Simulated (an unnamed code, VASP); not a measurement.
## Two plane-wave programs on Mg2S

Contents of INCAR:

```
SYSTEM = Mg2S
PREC = Accurate
ENCUT = 600
EDIFF = 1E-6
ISMEAR = 0
SIGMA = 0.1
LREAL = .FALSE.
LASPH = .TRUE.
NELM = 100
ALGO = Normal
ISIF = 3
LWAVE = .FALSE.
LCHARG = .FALSE.
GGA = PE
IBRION = 2
NSW = 100
EDIFFG = -0.01
```

KPOINTS

```
regular mesh
0
G
  12 12 4
  0 0 0
```

POSCAR

```
Mg2S
1.0
    3.6218995890      0.0000000000      0.0000000000
   -1.8109497945      3.1366570541      0.0000000000
    0.0000000000      0.0000000000     11.1111349940
Mg S
4 2
Direct
    0.0000000000      0.0000000000      0.0000000000
    0.6666666667      0.3333333333      0.2748247120
    0.3333333333      0.6666666667      0.7251752880
    0.0000000000      0.0000000000      0.5000000000
    0.6666666667      0.3333333333      0.8627837005
    0.3333333333      0.6666666667      0.1372162995
```

Input for the unnamed code:

```yaml
crystal:
  lattice:
    - [3.621899589, 0.0, 0.0]
    - [-1.8109497945, 3.1366570541, 0.0]
    - [0.0, 0.0, 11.111134994]
  atoms:
    - { symbol: Mg, position: [0.0, 0.0, 0.0] }
    - { symbol: Mg, position: [0.6666666667, 0.3333333333, 0.274824712] }
    - { symbol: Mg, position: [0.3333333333, 0.6666666667, 0.725175288] }
    - { symbol: Mg, position: [0.0, 0.0, 0.5] }
    - { symbol: S, position: [0.6666666667, 0.3333333333, 0.8627837005] }
    - { symbol: S, position: [0.3333333333, 0.6666666667, 0.1372162995] }
basis:
  ecutwfc: 420
kpoints:
  mp_grid: { grid: [12, 12, 4] }
hamiltonian:
  xc: pbe
scf:
  occupations: { method: gaussian, width: 0.1 }
output:
  forces: true
  stress: true
  eigenvalues: true
relax:
  adjacent_minimum: "off"
  f_tol: 0.01
  max_steps: 80
  cell: { stress_tol: 0.05 }
```

Alike in both runs: task relaxation of cell and atoms; functional PBE; k mesh 12 × 12 × 4; occupations gaussian, width 0.1 eV; no spin polarisation.

|  | VASP | unnamed code |
| --- | --- | --- |
| version | VASP 6.6.1 | unnamed code |
| potentials or method | VASP PAW PBE potentials, release 64 (Mg, S) | scalar-relativistic, plane waves, PAW |
| plane-wave cutoff (eV) | 600 | 420 |
| valence electrons in the cell | 20 | 52 |

|  | VASP | unnamed code | unnamed code less VASP |
| --- | --- | --- | --- |
| gap on the k mesh at the Fermi level, each at its own relaxed structure (eV) | none | none | - |
| relaxed volume (Å³/atom) | 20.94 | 21.02 | +0.077 |
| relaxed length of the cell vector where the two differ most in proportion (Å) | 3.615 | 3.621 | +0.0059 |

A gap of «none» marks a metal or a gap that the smearing closes. VASP's potentials hold 20 valence electrons a cell and the unnamed code's 52, so a difference there can come from the potentials and not from the codes.

Run times:

|  | unnamed code | VASP |
| --- | --- | --- |
| wall time | 30 s | not given |
| run on | 1 thread | 1 core |
| processor | Intel Xeon 6975P-C (Granite Rapids) | Intel Xeon 6975P-C (Granite Rapids) |
| launch command | `dft run input.yaml --threads 1 --pin off --max-ram 2560MiB --backend cpu --events-out ev --progress --plain --runs-dir out` | `mpirun -np 1 vasp_std > vasp.out` |

Each time is that of a single run on a shared host, so it is rough. The unnamed code's time covers its whole relaxation, of 4 steps. The unnamed code was a development build. These times show the scale of the cost.
